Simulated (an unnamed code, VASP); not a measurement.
Given: the input of a run of the unnamed code on MnH2O2.

File input.yaml:

```yaml
crystal:
  lattice:
    - [3.25, 0.0, 0.0]
    - [-1.625, 2.8145825623, 0.0]
    - [0.0, 0.0, 4.48]
  atoms:
    - { symbol: Mn, position: [0.0, 0.0, 0.0], spin: 4.0 }
    - { symbol: O, position: [0.6666666667, 0.3333333333, 0.774] }
    - { symbol: O, position: [0.3333333333, 0.6666666667, 0.226] }
    - { symbol: H, position: [0.6666666667, 0.3333333333, 0.554] }
    - { symbol: H, position: [0.3333333333, 0.6666666667, 0.446] }
hamiltonian:
  xc: pbesol
  pseudopotentials: { kind: paw }
magnetization:
  spin_polarized: true
kpoints:
  mp_grid: { grid: [9, 9, 6] }
scf:
  occupations: { method: fermi_dirac, width: 0.05 }
output:
  forces: true
  stress: true
  eigenvalues: true
relax:
  f_tol: 0.01
  max_steps: 40
  cell: { stress_tol: 0.05 }
```

Potentials or basis: unnamed-code PAW.

The run is started by

```console
$ dft run input.yaml --threads 1 --pin off --max-ram 3584MiB --backend cpu --events-out ev --progress --plain --runs-dir out
```

Problem. Set up the same calculation for VASP 6.6.1. Potentials there: VASP PAW PBE potentials, release 64 (Mn_pv, O, H).

Solution. As run (the cutoff follows the program's own potentials):

File INCAR:

```
PREC     = Accurate       # precision mode
ENCUT    = 600            # plane-wave cutoff, eV
EDIFF    = 1E-6           # SCF threshold, eV
ISMEAR   = -1             # smearing method
SIGMA    = 0.05           # smearing width, eV
LREAL    = F              # projectors in reciprocal space
LASPH    = T              # aspherical terms in the spheres
NELM     = 150            # most SCF steps
ALGO     = Normal         # electronic algorithm
ISIF     = 3              # what is computed and relaxed
LWAVE    = F              # write WAVECAR
LCHARG   = F              # write CHGCAR
ISPIN    = 2              # spin polarisation
MAGMOM   = 4 0 0 0 0      # initial moments
LORBIT   = 11             # projections on sites
LMAXMIX  = 4              # l up to which the mixer works
GGA      = PS             # functional
IBRION   = 2              # ionic algorithm
NSW      = 60             # ionic steps
EDIFFG   = -0.01          # ionic threshold
```

KPOINTS

```
regular mesh
0
Gamma
  9 9 6
```

Contents of POSCAR:

```
MnH2O2
1.0
    3.2500000000      0.0000000000      0.0000000000
   -1.6250000000      2.8145825623      0.0000000000
    0.0000000000      0.0000000000      4.4800000000
Mn O H
1 2 2
Direct
    0.0000000000      0.0000000000      0.0000000000
    0.6666666667      0.3333333333      0.7740000000
    0.3333333333      0.6666666667      0.2260000000
    0.6666666667      0.3333333333      0.5540000000
    0.3333333333      0.6666666667      0.4460000000
```

Potentials or basis: VASP PAW PBE potentials, release 64 (Mn_pv, O, H).

The run is started by

```bash
$ cat potpaw_PBE.64/Mn_pv/POTCAR potpaw_PBE.64/O/POTCAR potpaw_PBE.64/H/POTCAR > POTCAR
$ mpirun -np 1 vasp_std > vasp.out
```

Both were run:

|  | VASP | unnamed code | unnamed code less VASP |
| --- | --- | --- | --- |
| gap on the k mesh at the Fermi level, each at its own relaxed structure (eV) | 0.37 | 0.34 | -0.027 |
| net moment per atom (μB) | 1.00 | 1.00 | 0.000 |
| size of the moment on the site where the two differ most (μB) | 4.50 | 4.16 | -0.332 |
| relaxed volume (Å³/atom) | 8.58 | 8.62 | +0.041 |
| relaxed cell length with the largest relative difference (Å) | 4.548 | 4.559 | +0.0115 |

VASP's potentials were made for PBE, not for PBEsol. Site moments also hang on the region over which each program counts them. VASP's potentials hold 27 valence electrons a cell and the unnamed code's 29, so a difference there can come from the potentials and not from the codes.

Noted on the unnamed code's run: odd divisions of the mesh miss points on the zone boundary, where band edges often lie, so the gap on the mesh can be too wide; the plane-wave basis is chosen anew once the cell has moved, so the energies of steps on either side of that aren't comparable.

How long it took:

|  | unnamed code | VASP |
| --- | --- | --- |
| wall time | 27 s | not given |
| run on | 2 threads | 1 core |
| processor | Arm Neoverse V2 | Intel Xeon 6975P-C (Granite Rapids) |
| launch command | `dft run input.yaml --threads 2 --pin off --max-ram 5632MiB --backend cpu --events-out ev --progress --plain --runs-dir out` | `mpirun -np 1 vasp_std > vasp.out` |

Each time is that of a single run on a shared host, so it is rough. The unnamed code's time covers its whole relaxation, of 7 steps. The unnamed code was a development build.
